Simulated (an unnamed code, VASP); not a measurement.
# CdS4 in VASP and in the unnamed code

```
Cd S
1.0
    -3.07065    3.07065    3.07065
     3.07065   -3.07065    3.07065
     3.07065    3.07065   -3.07065
Cd S
1 4
Cartesian
  0.0000 0.0000 0.0000
  1.5353 1.5353 -1.5353
  1.5353 -1.5353 1.5353
  -1.5353 1.5353 1.5353
  1.5353 1.5353 1.5353
```

Change from the starting cell: species swapped into the MnGa4 type (Im-3m, No. 229).

Alike in both runs: task relaxation of cell and atoms; functional PBE; k mesh 10 × 10 × 10; occupations gaussian, width 0.1 eV; no spin polarisation.

|  | VASP | unnamed code |
| --- | --- | --- |
| version | VASP 6.6.1 | unnamed code |
| potentials or method | VASP PAW PBE potentials, release 64 (Cd, S) | scalar-relativistic, plane waves, PAW |
| plane-wave cutoff (eV) | 600 | 420 |
| valence electrons in the cell | 36 | 44 |

```tsv
	VASP	unnamed code	unnamed code less VASP
gap on the k mesh at the Fermi level, each at its own relaxed structure (eV)	none	none	-
relaxed volume (Å³/atom)	22.39	22.29	-0.101
relaxed length of the cell vector where the two differ most in proportion (Å)	5.259	5.251	-0.0080
```

A gap of «none» marks a metal or a gap that the smearing closes. VASP's potentials hold 36 valence electrons a cell and the unnamed code's 44, so a difference there can come from the potentials and not from the codes.

Run times:

|  | VASP | unnamed code |
| --- | --- | --- |
| wall time | not given | 35 s |
| run on | 1 core | 1 thread |
| processor | Intel Xeon 6975P-C (Granite Rapids) | Intel Xeon Platinum 8259CL (Skylake/Cascade Lake) |
| launch command | `mpirun -np 1 vasp_std > vasp.out` | `dft run input.yaml --threads 1 --pin off --max-ram 2560MiB --backend cpu --events-out ev --progress --plain --runs-dir out` |

Each run was timed once on a host shared with other jobs, which can slow it. The unnamed code's time covers its whole relaxation, of 5 steps. The unnamed code was a development build.
